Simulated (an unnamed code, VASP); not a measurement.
# Two plane-wave programs on MgSe

The input POSCAR:

```
MgSe
1.0
    2.0959613049      1.2101038236      3.4227069163
   -2.0959613049      1.2101038236      3.4227069163
    0.0000000000     -2.4202076472      3.4227069163
Mg Se
1 1
Direct
    1.0412145088      1.0412145088      1.0412145088
    0.2912184912      0.2912184912      0.2912184912
```

INCAR.step1

```
PREC = Accurate
ENCUT = 660
ISMEAR = -1
SIGMA = 0.03
LREAL = False
LASPH = True
NELM = 120
NBANDS = 11
GGA = PE
ALGO = Normal
EDIFF = 1E-5
LWAVE = True
LCHARG = False
GGA_COMPAT = False
```

INCAR.step2

```
PREC = Accurate
ENCUT = 660
EDIFF = 1E-6
ISMEAR = -1
SIGMA = 0.03
LREAL = False
LASPH = True
NELM = 120
ALGO = Normal
ISIF = 2
LWAVE = False
LCHARG = False
METAGGA = R2SCAN
LMIXTAU = True
LUSE_VDW = True
IVDW_NL = 2
BPARAM = 11.95
CPARAM = 0.0093
NBANDS = 11
ISTART = 1
GGA_COMPAT = False
```

KPOINTS

```
Automatic mesh
0
Gamma
  8 8 8
```

Input for the unnamed code:

```yaml
crystal:
  lattice:
    - [2.0959613049, 1.2101038236, 3.4227069163]
    - [-2.0959613049, 1.2101038236, 3.4227069163]
    - [0.0, -2.4202076472, 3.4227069163]
  atoms:
    - { symbol: Mg, position: [1.0412145088, 1.0412145088, 1.0412145088] }
    - { symbol: Se, position: [0.2912184912, 0.2912184912, 0.2912184912] }
kpoints:
  mp_grid: { grid: [8, 8, 8] }
  band_path:
    path:
      - [0.0, 0.0, 0.0]
      - [0.5, 0.5000016009, 1.6009e-06]
      - [0.6250004002, 0.6250024013, 0.2500020011]
      - [0.7500012007, 0.375003602, 0.3750024013]
      - [0.5000008004, 0.5000024013, 0.5000016009]
      - [0.7500008004, 0.5000032017, 0.2500024013]
    npoints: 1
hamiltonian:
  xc: r2scan
  dispersion: rvv10
scf:
  occupations: { method: fermi_dirac, width: 0.03 }
  n_extra_bands: 4
output:
  forces: true
  stress: true
  eigenvalues: true
```

Alike in both runs: task single point; functional r2SCAN; dispersion rVV10; k mesh 8 × 8 × 8; occupations fermi-dirac, width 0.03 eV; no spin polarisation.

|  | VASP | unnamed code |
| --- | --- | --- |
| version | VASP 6.6.1 | unnamed code |
| potentials or method | VASP PAW PBE potentials, release 64 (Mg, Se) | plane waves, PAW |
| plane-wave cutoff (eV) | 660 | 500 |
| valence electrons in the cell | 8 | 26 |

|  | VASP | unnamed code | unnamed code less VASP |
| --- | --- | --- | --- |
| gap on the k mesh at the Fermi level (eV) | 3.30 | 3.31 | +0.017 |
| pressure (GPa) | -0.2 | 0.0 | +0.14 |

VASP's potentials were made for PBE, not for r2SCAN. VASP's potentials hold 8 valence electrons a cell and the unnamed code's 26, so a difference there can come from the potentials and not from the codes. The unnamed code's warnings: structure snapped to symmetry.

Run times:

|  | unnamed code | VASP |
| --- | --- | --- |
| wall time | 5.1 s | not given |
| run on | 2 threads | 1 core |
| processor | AMD EPYC 7R13 (Zen 3) | AMD EPYC 7R13 (Zen 3) |
| launch command | `dft run input.yaml --threads 2 --pin off --max-ram 29491MiB --backend cpu --events-out ev --progress --plain --runs-dir out` | `mpirun -np 1 vasp_std > vasp.out` |

Each time is that of a single run on a host shared with other jobs, which can slow it. A run may also have computed things that aren't shown. The unnamed code was a development build. These times show the scale of the cost.
